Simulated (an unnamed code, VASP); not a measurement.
One calculation of Ag, two programs

The input POSCAR:

```
Ag
1.0
    0.0000000000      2.0431000000      2.0941775000
    2.0431000000      0.0000000000      2.0941775000
    2.0431000000      2.0431000000      0.0000000000
Ag
1
Direct
    0.0000000000      0.0000000000      0.0000000000
```

The input INCAR.step1:

```
PREC = Accurate
ENCUT = 520
ISMEAR = 0
SIGMA = 0.15
LREAL = False
LASPH = True
NELM = 80
NBANDS = 12
GGA = PE
ALGO = Normal
EDIFF = 1E-4
LWAVE = True
LCHARG = False
```

Contents of INCAR.step2:

```
PREC = Accurate
ENCUT = 520
EDIFF = 1E-7
ISMEAR = 0
SIGMA = 0.15
LREAL = False
LASPH = True
NELM = 80
ALGO = Normal
ISIF = 2
LWAVE = False
LCHARG = False
METAGGA = R2SCAN
LMIXTAU = True
NBANDS = 12
ISTART = 1
```

Contents of KPOINTS:

```
regular mesh
0
Gamma
  20 20 20
```

Input for the unnamed code:

```yaml
crystal:
  lattice:
    - [0.0, 2.0431, 2.0941775]
    - [2.0431, 0.0, 2.0941775]
    - [2.0431, 2.0431, 0.0]
  atoms:
    - { symbol: Ag, position: [0.0, 0.0, 0.0] }
basis:
  ecutwfc: 500
kpoints:
  mp_grid: { grid: [20, 20, 20] }
hamiltonian:
  xc: r2scan
scf:
  occupations: { method: gaussian, width: 0.15 }
output:
  forces: true
  stress: true
  eigenvalues: true
```

Change from the starting cell: strain +0.0250 x Voigt [0, 0, 1, 0, 0, 0], atoms carried along.

Alike in both runs: task single point; functional r2SCAN; k mesh 20 × 20 × 20; occupations gaussian, width 0.15 eV; no spin polarisation.

|  | VASP | unnamed code |
| --- | --- | --- |
| version | VASP 6.6.1 | unnamed code |
| potentials or method | VASP PAW PBE potentials, release 64 (Ag) | scalar-relativistic, plane waves, PAW |
| plane-wave cutoff (eV) | 520 | 500 |
| valence electrons in the cell | 11 | 19 |

The unnamed code gave:

```
gap on the k mesh at the Fermi level (eV)                     : none
pressure (GPa)                                                : -1.1
traceless stress, the component that is largest in VASP (GPa) : -0.63
```

What did VASP give for the same quantities?

gap on the k mesh at the Fermi level (eV): none; pressure (GPa): -1.0; traceless stress, the component that is largest in VASP (GPa): -0.64.

VASP's potentials were made for PBE, not for r2SCAN. A gap of «none» marks a metal or a gap that the smearing closes. With one functional, cell and mesh, what is left measures potentials, basis and numerics. VASP's potentials hold 11 valence electrons a cell and the unnamed code's 19, so a difference there can come from the potentials and not from the codes.

Time and hardware:

- unnamed code: 14 s of wall time on 1 thread of an Intel Xeon Platinum 8488C (Sapphire Rapids), started by `dft run input.yaml --threads 1 --pin off --max-ram 2560MiB --backend cpu --events-out ev --progress --plain --runs-dir out`.

Each time is that of a single run on a host shared with other jobs, which can slow it. A time includes anything else that the run computed. The unnamed code was a development build. These times show the scale of the cost.
